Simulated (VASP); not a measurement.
A run of VASP 6.6.1:

File INCAR:

```
ALGO = Normal ; DIPOL = 0.5 0.5 0.367
EDIFF = 1E-7 ; EDIFFG = -0.025
ENCUT = 520 ; GGA = PE
IBRION = 2 ; IDIPOL = 3
ISIF = 2 ; ISMEAR = 0
KPAR = 4 ; LASPH = T
LCHARG = F ; LDIPOL = T
LREAL = F ; LWAVE = F
NELM = 60 ; NSW = 36
PREC = Accurate ; SIGMA = 0.05
```

Contents of KPOINTS:

```
k-points
0
Gamma
  6 6 1
```

The input POSCAR:

```
ZnCd2Te2
1.0
    4.6794578583      0.0000000000      0.0000000000
   -2.3397289292      4.0525293813      0.0000000000
    0.0000000000      0.0000000000     20.0807280860
Te Cd Zn
2 2 1
Selective dynamics
Direct
    0.0000000000      0.0000000000      0.1991959646  F F F
    0.3333333333      0.6666666667      0.4037116126  F F F
    0.3333333333      0.6666666667      0.2467634796  F F F
    0.6666666667      0.3333333333      0.4273116019  F F F
    1.5555555556      0.5555555556      0.5598452721  F F T
```

Potentials or basis: VASP PAW PBE potentials, release 64 (Te, Cd, Zn).

The run is started by

```sh
$ cat potpaw_PBE.64/Te/POTCAR potpaw_PBE.64/Cd/POTCAR potpaw_PBE.64/Zn/POTCAR > POTCAR
$ mpirun -np 4 vasp_std > vasp.out
```

Hardware: 4 MPI ranks on Intel(R) Xeon(R) Platinum 8488C (Sapphire Rapids), on a shared host.

**Question.** How long does it take, and how much memory?

**Answer.** Run time: 8.6 min on 4 MPI ranks on Intel(R) Xeon(R) Platinum 8488C (Sapphire Rapids), with other jobs on the host, peak memory 0.64 GiB a rank. Counts: scf iterations 80, k points 20, ion steps 6.
